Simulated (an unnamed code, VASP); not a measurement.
# Two plane-wave programs on TePbS

```xyz
3
Lattice="3.8356 0.0000 0.0000 -1.9178 3.3217 0.0000 0.0000 0.0000 31.8750" Properties=species:S:1:pos:R:3 pbc="T T T"
Pb    0.0000    0.0000    9.2955
S     0.0000    2.2145   10.8009
Te    1.9178    1.1072    6.9036
```

Alike in both runs: task single point; functional PBE; k mesh 12 × 12 × 1; occupations fermi-dirac, width 0.02 eV; no spin polarisation.

|  | VASP | unnamed code |
| --- | --- | --- |
| version | VASP 6.6.1 | unnamed code |
| potentials or method | VASP PAW PBE potentials, release 64 (Pb_d, S, Te) | plane waves, PAW |
| plane-wave cutoff (eV) | 520 | 420 |
| valence electrons in the cell | 26 | 36 |

```csv
,VASP,unnamed code,unnamed code less VASP
rms of the force components (eV/Å),0.093,0.094,+0.0011
```

Atom by atom the forces differ by 0.003 eV/Å (rms over components). VASP's potentials hold 26 valence electrons a cell and the unnamed code's 36, so a difference there can come from the potentials and not from the codes.

Neither program's run includes spin-orbit coupling.

Run times:

- unnamed code: 3.7 s of wall time on 4 threads of an AMD EPYC 9R45 (Zen 5), started by `dft run input.yaml --threads 4 --pin off --max-ram 5529MiB --backend cpu --events-out ev --progress --plain --runs-dir out`.

Each run was timed once on a host shared with other jobs, which can slow it. A time includes anything else that the run computed. The unnamed code was a development build.
